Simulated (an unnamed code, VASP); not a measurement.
# HPt6: VASP beside the unnamed code

```
CELL_PARAMETERS angstrom
5.61433 0.00000 0.00000
-2.80716 4.86215 0.00000
0.00000 0.00000 22.61927
ATOMIC_POSITIONS crystal
Pt 0.33333 0.16667 0.17684
Pt 0.33333 0.66667 0.17684
Pt 0.83333 0.16667 0.17684
Pt 0.83333 0.66667 0.17684
Pt 0.16667 0.33333 0.27895
Pt 0.16667 0.83333 0.27895
Pt 0.66667 0.33333 0.27895
Pt 0.66667 0.83333 0.27895
Pt 0.00000 0.00000 0.38106
Pt 0.00000 0.50000 0.38106
Pt 0.50000 0.00000 0.38106
Pt 0.50000 0.50000 0.38106
H 0.18928 0.37855 0.47169
H 0.31072 0.62145 0.47169
```

Alike in both runs: task single point; functional PBE; k mesh 6 × 6 × 1; occupations gaussian, width 0.1 eV; no spin polarisation.

|  | VASP | unnamed code |
| --- | --- | --- |
| version | VASP 6.6.1 | unnamed code |
| potentials or method | VASP PAW PBE potentials, release 64 (Pt, H) | scalar-relativistic, plane waves, PAW |
| plane-wave cutoff (eV) | 520 | 420 |
| valence electrons in the cell | 122 | 218 |

|  | VASP | unnamed code | unnamed code less VASP |
| --- | --- | --- | --- |
| gap on the k mesh at the Fermi level (eV) | none | none | - |
| rms of the force components (eV/Å) | 0.696 | 0.695 | -0.0005 |

Atom by atom the forces differ by 0.008 eV/Å (rms over components). A gap of «none» marks a metal or a gap that the smearing closes. With one functional, cell and mesh, what is left measures potentials, basis and numerics. VASP's potentials hold 122 valence electrons a cell and the unnamed code's 218, so a difference there can come from the potentials and not from the codes.

Neither program's run includes spin-orbit coupling.

Run times:

- unnamed code: 58 s of wall time on 4 threads of an Arm Neoverse N1, started by `dft run input.yaml --threads 4 --pin off --max-ram 12288MiB --backend cpu --events-out ev --progress --plain --runs-dir out`.

Each run was timed once on a host shared with other jobs, which can slow it. A time includes anything else that the run computed. The unnamed code was a development build.
